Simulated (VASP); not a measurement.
# CoSi2: electric field gradients with PBEsol

Crystal: CoSi2.

```
Co Si
1.0
     0.00000    2.68250    2.62885
     2.68250    0.00000    2.62885
     2.68250    2.68250    0.00000
Co Si
1 2
Direct
  0.00000 0.00000 0.00000
  0.25000 0.25000 0.25000
  0.75000 0.75000 0.75000
```

This cell differs from its parent crystal: zz strain of -2 %.

```yaml
Program: VASP 6.6.1
Task: electric field gradients
Functional: PBEsol
Potentials_or_basis: VASP PAW PBE potentials, release 64 (Co, Si)
Cutoff: 520 eV
k_mesh: 11 × 11 × 11
Occupations: fermi-dirac, width 0.05 eV
Spin: collinear spin, ferromagnetic start
Starting_moments: "[2.0, 0.0, 0.0] μB"
Dipole_correction: no
Further_INCAR_settings: ALGO = Normal; EDIFF = 1e-08; NBANDS = 20
```

```yaml
Pressure: -1.7 GPa
Net_moment: 0.00 μB per cell
Largest_electric_field_gradient_by_atom: Co -0.2; Si -0.8 V/Å²
Valence_electrons_inside_the_program's_atomic_spheres: Co 8.91; Si 1.60
```

Stress tensor (GPa, compression positive):
```
-2.43  0.00  0.00
 0.00 -2.43  0.00
 0.00  0.00 -0.20
```

Levels at points of the mesh, in eV from the Fermi level:
Spin up:
```tsv
k point	band 6	band 7	band 8	band 9	band 10	band 11	band 12	band 13
(0.00, 0.00, 0.00)	-1.90	0.95	3.31	3.36	3.36	3.58	3.58	3.58
```
Spin down:
```tsv
k point	band 5	band 6	band 7	band 8	band 9	band 10	band 11	band 12	band 13	band 14
(0.00, 0.00, 0.00)	-2.00	-1.90	0.95	3.31	3.36	3.36	3.58	3.58	3.58	5.49
```

Electric field gradients, principal values (V/Å²):
```tsv
atom	least	middle	greatest (by size)
1 Co	0.110	0.112	-0.222
2 Si	0.407	0.407	-0.814
3 Si	0.407	0.407	-0.814
```

It took 5 min on 1 thread of Oxide Virtual Turin-like Processor, with other jobs on the host, peak memory 0.24 GiB.

Caveat: the cell differs from its parent crystal (zz strain of -2 %); the moments typed at the start vanished in this run; without QUAD_EFG the Cq values of the log hold for a quadrupole moment of 1 mb, not for the nuclei; the PAW data sets were made with another functional, which shifts forces and pressure a little.
